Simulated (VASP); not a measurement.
# PtSe2 in VASP: notebook

Runs on PtSe2. Level: PBE+D3(BJ). Tasks: single point.

Program: VASP 6.6.1. These are calculated values, not measurements. Logs are shortened: lines on timing, memory, paths and dates and some standing lists are left out, and cuts for length are marked.

## Step 1: The cell of the first run

The cell holds a slab with vacuum, 3 atoms: a = 3.583 Å, b = 3.583 Å, c = 32.000 Å, α = 90.00°, β = 90.00°, γ = 120.00°.

## Step 2: Single point, PBE+D3(BJ)

File INCAR:

```
SYSTEM = PtSe2
PREC = Accurate
ENCUT = 400
EDIFF = 1E-6
ISMEAR = 0
SIGMA = 0.02
LREAL = .False.
LASPH = .True.
NELM = 120
ALGO = Normal
ISIF = 2
LWAVE = .False.
LCHARG = .False.
LDIPOL = .True.
IDIPOL = 3
DIPOL = 0.5 0.5 0.500
GGA = PE
IVDW = 12
NBANDS = 18
GGA_COMPAT = .False.
NELMDL = -8
```

File KPOINTS:

```
Automatic mesh
0
Gamma
  9 9 1
  0 0 0
```

File POSCAR:

```
PtSe2
1.0
    3.5830000000      0.0000000000      0.0000000000
   -1.7915000000      3.1029690218      0.0000000000
    0.0000000000      0.0000000000     32.0000000000
Pt Se
1 2
Direct
    0.0000000000      0.0000000000      0.5000000000
    0.3333333333      0.6666666667      0.5396093750
    0.6666666667      0.3333333333      0.4603906250
```

Potentials or basis: VASP PAW PBE potentials, release 64 (Pt, Se).

The run is started by

```bash
$ cat potpaw_PBE.64/Pt/POTCAR potpaw_PBE.64/Se/POTCAR > POTCAR
$ mpirun -np 1 vasp_std > vasp.out
```

OUTCAR:

```text
SYSTEM = PtSe2
   PREC = Accurate
   ENCUT = 400
   EDIFF = 1E-6
   ISMEAR = 0
   LREAL = .False.
   LASPH = .True.
   NELM = 120
   ISIF = 2
   GGA = PE
   IVDW = 12
   NELMDL = -8
 IVDW          = 12

 ion  position               nearest neighbor table
   1  0.000  0.000  0.500-   2 2.43   3 2.43   3 2.43   2 2.43   3 2.43   2 2.43
   2  0.333  0.667  0.540-   1 2.43   1 2.43   1 2.43
   3  0.667  0.333  0.460-   1 2.43   1 2.43   1 2.43

  LATTYP: Found a hexagonal cell.
 ALAT       =     3.5830000000
 C/A-ratio  =     8.9310633547

  Lattice vectors:

 A1 = (   3.5830000000,   0.0000000000,   0.0000000000)
 A2 = (  -1.7915000000,   3.1029690218,   0.0000000000)
 A3 = (   0.0000000000,   0.0000000000,  32.0000000000)

Analysis of symmetry for initial positions (statically):
=====================================================================
 Subroutine PRICEL returns:
 Original cell was already a primitive cell.

 Routine SETGRP: Setting up the symmetry group for a
 hexagonal supercell.

 Subroutine GETGRP returns: Found 12 space group operations
 (whereof 12 operations were pure point group operations)
 out of a pool of 24 trial point group operations.

The static configuration has the point symmetry D_3d.

Analysis of symmetry for dynamics (positions and initial velocities):
=====================================================================
 Subroutine PRICEL returns:
 Original cell was already a primitive cell.

 Routine SETGRP: Setting up the symmetry group for a
 hexagonal supercell.

 Subroutine GETGRP returns: Found 12 space group operations
 (whereof 12 operations were pure point group operations)
 out of a pool of 24 trial point group operations.

The dynamic configuration has the point symmetry D_3d.

 Subroutine INISYM returns: Found 12 space group operations
 (whereof 12 operations are pure point group operations),
 and found     1 'primitive' translations

----------------------------------------------------------------------------------------

                                     Primitive cell

  volume of cell :     355.7740

  direct lattice vectors                    reciprocal lattice vectors
     3.583000000  0.000000000  0.000000000     0.279095730  0.161135995  0.000000000
    -1.791500000  3.102969022  0.000000000     0.000000000  0.322271989  0.000000000
     0.000000000  0.000000000 32.000000000     0.000000000  0.000000000  0.031250000

  length of vectors
     3.583000000  3.583000000 32.000000000     0.322271989  0.322271989  0.031250000

  position of ions in fractional coordinates (direct lattice)
     0.000000000  0.000000000  0.500000000
     0.333333333  0.666666667  0.539609375
     0.666666667  0.333333333  0.460390625

  ion indices of the primitive-cell ions
   primitive index   ion index
                 1           1
                 2           2
                 3           3

----------------------------------------------------------------------------------------

 KPOINTS: Automatic mesh

Automatic generation of k-mesh.
 Grid dimensions read from file:
 generate k-points for:    9    9    1

 Generating k-lattice:

  Cartesian coordinates                     Fractional coordinates (reciprocal lattice)
     0.031010637  0.017903999  0.000000000     0.111111111  0.000000000  0.000000000
     0.000000000  0.035807999  0.000000000     0.000000000  0.111111111  0.000000000
     0.000000000  0.000000000  0.031250000     0.000000000  0.000000000  1.000000000

  Length of vectors
     0.035807999  0.035807999  0.031250000

  Shift w.r.t. Gamma in fractional coordinates (k-lattice)
     0.000000000  0.000000000  0.000000000

 Subroutine IBZKPT returns following result:
 ===========================================

 Found     12 irreducible k-points:

 Following reciprocal coordinates:
            Coordinates               Weight
  0.000000  0.000000  0.000000      1.000000
  0.111111  0.000000  0.000000      6.000000
  0.222222  0.000000  0.000000      6.000000
  0.333333  0.000000  0.000000      6.000000
  0.444444  0.000000  0.000000      6.000000
  0.111111  0.111111  0.000000      6.000000
  0.222222  0.111111  0.000000     12.000000
  0.333333  0.111111  0.000000     12.000000
  0.444444  0.111111  0.000000      6.000000
  0.222222  0.222222  0.000000      6.000000
  0.333333  0.222222  0.000000     12.000000
  0.333333  0.333333  0.000000      2.000000
   k-points           NKPTS =     12   k-points in BZ     NKDIM =     12   number of bands    NBANDS=     18
   number of dos      NEDOS =    301   number of ions     NIONS =      3
   total plane-waves  NPLWV = 120960
   dimension x,y,z NGX =    24 NGY =   24 NGZ =  210
   dimension x,y,z NGXF=    48 NGYF=   48 NGZF=  420
   ions per type =               1   2
   NGX,Y,Z   is equivalent  to a cutoff of  11.14, 11.14, 10.91 a.u.
   NGXF,Y,Z  is equivalent  to a cutoff of  22.27, 22.27, 21.82 a.u.
 SYSTEM =  PtSe2
   PREC   = accura    normal or accurate (medium, high low for compatibility)
   ISTART =      0    job   : 0-new  1-cont  2-samecut
   ICHARG =      2    charge: 1-file 2-atom 10-const
   ISPIN  =      1    spin polarized calculation?
   LNONCOLLINEAR =      F non collinear calculations
   LSORBIT =      F    spin-orbit coupling
   LASPH  =      T    aspherical Exc in radial PAW
   ENCUT  =  400.0 eV  29.40 Ry    5.42 a.u.   5.84  5.84 52.18*2*pi/ulx,y,z
   NELM   =    120;   NELMIN=  2; NELMDL= -8     # of ELM steps
   EDIFF  = 0.1E-05   stopping-criterion for ELM
   LREAL  =      F    real-space projection
   EDIFFG = 0.1E-04   stopping-criterion for IOM
   NSW    =      0    number of steps for IOM
   IBRION =     -1    ionic relax: 0-MD 1-quasi-New 2-CG
   NFREE  =      0    steps in history (QN), initial steepest desc. (CG)
   ISIF   =      2    stress and relaxation
   ISYM   =      2    0-nonsym 1-usesym 2-fastsym
   POTIM  = 0.5000    time-step for ionic-motion
   TEBEG  =    0.0;   TEEND  =   0.0 temperature during run
   PSTRESS=    0.0 pullay stress
   NELECT =      22.0000    total number of electrons
   NUPDOWN=      -1.0000    fix difference up-down
   EMIN   =  10.00;   EMAX   =-10.00  energy-range for DOS
   EFERMI =   0.00;   METHOD = LEGACY
   ISMEAR =     0;   SIGMA  =   0.02  broadening in eV -4-tet -1-fermi 0-gaus
   EFERMI_NEDOS =   21; number of points for ismear=-14 and -15
   IALGO  =     38    algorithm
   IMIX   =      4    mixing-type and parameters
     AMIX     =   0.40;   BMIX     =  1.00
     AMIX_MAG =   1.60;   BMIX_MAG =  1.00
  volume/ion in A,a.u.               =     118.59       800.29
  Fermi-wavevector in a.u.,A,eV,Ry     =   0.647378  1.223366  5.702171  0.419098
  Thomas-Fermi vector in A             =   1.715666
   LORBIT       =      0    0 simple, 1 ext, 2 COOP (PROOUT), +10 PAW based schemes
   GGA     = PE    functional components
   LHFCALC =     F    Hartree Fock is set to
   AEXX    =    0.0000 exact exchange contribution
   IVDW    =    12    specifies the selected vdW correction
   LEPSILON=     F    determine dielectric tensor
   LRPA    =     F    only Hartree local field effects (RPA)
 non-spin polarized calculation
 Gauss-broadening in eV      SIGMA  =   0.02
  energy-cutoff  :      400.00
  volume of cell :      355.77
 maximum number of plane-waves:      6494
 NGX is ok and might be reduce to    24
   NGX = 11   NGY = 11   NGZ =105

 dipolmoment           0.000000      0.000000      0.000000 electrons x Angstroem

 number of electron      22.0000000 magnetization

 dipolmoment           0.000000      0.000000     -0.000000 electrons x Angstroem

 Free energy of the ion-electron system (eV)
  ---------------------------------------------------
  ext. energy  EPLUGINS =         0.00000000
  ---------------------------------------------------
  free energy    TOTEN  =       -13.90647320 eV

  energy without entropy =      -13.90647320  energy(sigma->0) =      -13.90647320

 E-fermi :  -3.5191     XC(G=0):  -2.1832

 val. band max:       -3.6794600166   @ k =   0.0000   0.0000   0.0000
 cond. band min:      -2.1769753782   @ k =   0.2222   0.0000   0.0000
 fundamental gap:      1.5024846384
 Fermi energy:        -3.5190574879

 k-point     1 :       0.0000    0.0000    0.0000
  band No.  band energies     occupation
      1     -18.5869      2.00000
      2     -16.2921      2.00000
      3      -9.6029      2.00000
      4      -9.6029      2.00000
      5      -9.5155      2.00000
      6      -7.1011      2.00000
[... 10 lines left out ...]
     17       1.9257      0.00000
     18       2.2984      0.00000

 k-point     2 :       0.1111    0.0000    0.0000
  band No.  band energies     occupation
      1     -18.4259      2.00000
      2     -16.3128      2.00000
      3      -9.6258      2.00000
      4      -9.5071      2.00000
      5      -9.3642      2.00000
      6      -7.3119      2.00000
[... 10 lines left out ...]
     17       2.3566      0.00000
     18       2.6138      0.00000

 k-point     3 :       0.2222    0.0000    0.0000
  band No.  band energies     occupation
      1     -17.9772      2.00000
      2     -16.3689      2.00000
      3      -9.6252      2.00000
      4      -9.2812      2.00000
      5      -8.9618      2.00000
      6      -8.0383      2.00000
[... 10 lines left out ...]
     17       2.7208      0.00000
     18       2.9639      0.00000

 k-point     4 :       0.3333    0.0000    0.0000
  band No.  band energies     occupation
      1     -17.3667      2.00000
      2     -16.4365      2.00000
      3      -9.8595      2.00000
      4      -9.1043      2.00000
      5      -8.8762      2.00000
      6      -8.2011      2.00000
[... 10 lines left out ...]
     17       3.5680      0.00000
     18       3.7062      0.00000

 k-point     5 :       0.4444    0.0000    0.0000
  band No.  band energies     occupation
      1     -16.8851      2.00000
      2     -16.4686      2.00000
      3     -10.5574      2.00000
      4      -9.0658      2.00000
      5      -8.4699      2.00000
      6      -7.9413      2.00000
[... 10 lines left out ...]
     17       4.2777      0.00000
     18       4.9984      0.00000

 k-point     6 :       0.1111    0.1111    0.0000
  band No.  band energies     occupation
      1     -18.1202      2.00000
      2     -16.3514      2.00000
      3      -9.6130      2.00000
      4      -9.3623      2.00000
      5      -9.0921      2.00000
      6      -7.5737      2.00000
[... 10 lines left out ...]
     17       2.7702      0.00000
     18       3.0614      0.00000

 k-point     7 :       0.2222    0.1111    0.0000
  band No.  band energies     occupation
      1     -17.5825      2.00000
      2     -16.4149      2.00000
      3      -9.5644      2.00000
      4      -9.2642      2.00000
      5      -8.7622      2.00000
      6      -8.2111      2.00000
[... 10 lines left out ...]
     17       3.2988      0.00000
     18       3.5191      0.00000

 k-point     8 :       0.3333    0.1111    0.0000
  band No.  band energies     occupation
      1     -17.0075      2.00000
      2     -16.4689      2.00000
      3     -10.1256      2.00000
      4      -9.2129      2.00000
      5      -8.5906      2.00000
      6      -7.9618      2.00000
[... 10 lines left out ...]
     17       4.0887      0.00000
     18       4.4487      0.00000

 k-point     9 :       0.4444    0.1111    0.0000
  band No.  band energies     occupation
      1     -16.7516      2.00000
      2     -16.4751      2.00000
      3     -10.5336      2.00000
      4      -9.1781      2.00000
      5      -8.2760      2.00000
      6      -7.8908      2.00000
[... 10 lines left out ...]
     17       4.7078      0.00000
     18       4.9558      0.00000

 k-point    10 :       0.2222    0.2222    0.0000
  band No.  band energies     occupation
      1     -17.0578      2.00000
      2     -16.4689      2.00000
      3      -9.6648      2.00000
      4      -9.3877      2.00000
      5      -8.6252      2.00000
      6      -7.9813      2.00000
[... 10 lines left out ...]
     17       4.2610      0.00000
     18       4.3345      0.00000

 k-point    11 :       0.3333    0.2222    0.0000
  band No.  band energies     occupation
      1     -16.6574      2.00000
      2     -16.4968      2.00000
      3     -10.0613      2.00000
      4      -9.3359      2.00000
      5      -8.6958      2.00000
      6      -7.7320      2.00000
[... 10 lines left out ...]
     17       5.0473      0.00000
     18       5.4437      0.00000

 k-point    12 :       0.3333    0.3333    0.0000
  band No.  band energies     occupation
      1     -16.5081      2.00000
      2     -16.5081      2.00000
      3      -9.6460      2.00000
      4      -9.3905      2.00000
      5      -9.3905      2.00000
      6      -7.5779      2.00000
[... 10 lines left out ...]
     17       5.2156      0.00000
     18       5.6590      0.00000

------------------------ aborting loop because EDIFF is reached ----------------------------------------

 vacuum level on the upper side and lower side of the slab       (xc-potential included)        -0.121        -0.121

 Edisp (eV)   -0.96976

 E8    (eV) :    -0.4451

  FORCE on cell =-STRESS in cart. coord.  units (eV):
  Direction    XX          YY          ZZ          XY          YZ          ZX
  --------------------------------------------------------------------------------------
  -------------------------------------------------------------------------------------
  Total       6.47007     6.47007     4.61015     0.00000     0.00000     0.00000
  in kB      29.13702    29.13702    20.76115     0.00000     0.00000     0.00000
  external pressure =       26.35 kB  Pullay stress =        0.00 kB

 VOLUME and BASIS-vectors are now :
 -----------------------------------------------------------------------------
  energy-cutoff  :      400.00
  volume of cell :      355.77
      direct lattice vectors                 reciprocal lattice vectors
     3.583000000  0.000000000  0.000000000     0.279095730  0.161135995  0.000000000
    -1.791500000  3.102969022  0.000000000     0.000000000  0.322271989  0.000000000
     0.000000000  0.000000000 32.000000000     0.000000000  0.000000000  0.031250000

 POSITION                                       TOTAL-FORCE (eV/Angst)
 -----------------------------------------------------------------------------------
      0.00000      0.00000     16.00000        -0.000000      0.000000      0.000000
     -0.00000      2.06865     17.26750        -0.000000      0.000000      1.828557
      1.79150      1.03432     14.73250         0.000000     -0.000000     -1.828557
 -----------------------------------------------------------------------------------
    total drift:                               -0.000000      0.000000      0.000000

  FREE ENERGIE OF THE ION-ELECTRON SYSTEM (eV)
  ---------------------------------------------------
  free  energy   TOTEN  =       -14.8762366737 eV

  energy  without entropy=      -14.8762366737  energy(sigma->0) =      -14.87623667

 vacuum level on the upper side and lower side of the slab         1.836         1.836
```

It took 80 s on 1 thread of Intel Xeon 8481C, shared host; peak memory 0.35 GiB.

Results:

```yaml
Free_energy: -14.8762 eV
Largest_force: 1.829 eV/Å
Band_gap_on_the_k_mesh: 1.50 eV (least direct gap 1.77 eV)
Dispersion_energy_per_atom: -0.323 eV
```

Forces on the atoms (eV/Å):
```
Pt   0.000  0.000  0.000
Se   0.000  0.000  1.829
Se   0.000  0.000 -1.829
```

Levels at points of the mesh, in eV from the valence-band top:
| k point | band 8 | band 9 | band 10 | band 11 | band 12 | band 13 | band 14 | band 15 |
| --- | --- | --- | --- | --- | --- | --- | --- | --- |
| (0.00, 0.00, 0.00) | -1.36 | -0.84 | 0.00 | 0.00 | 3.44 | 3.44 | 4.69 | 5.01 |

Caveat: spin-orbit coupling is left out, which moves the levels of the heavy elements.

(Continued in part 2 of 2.)
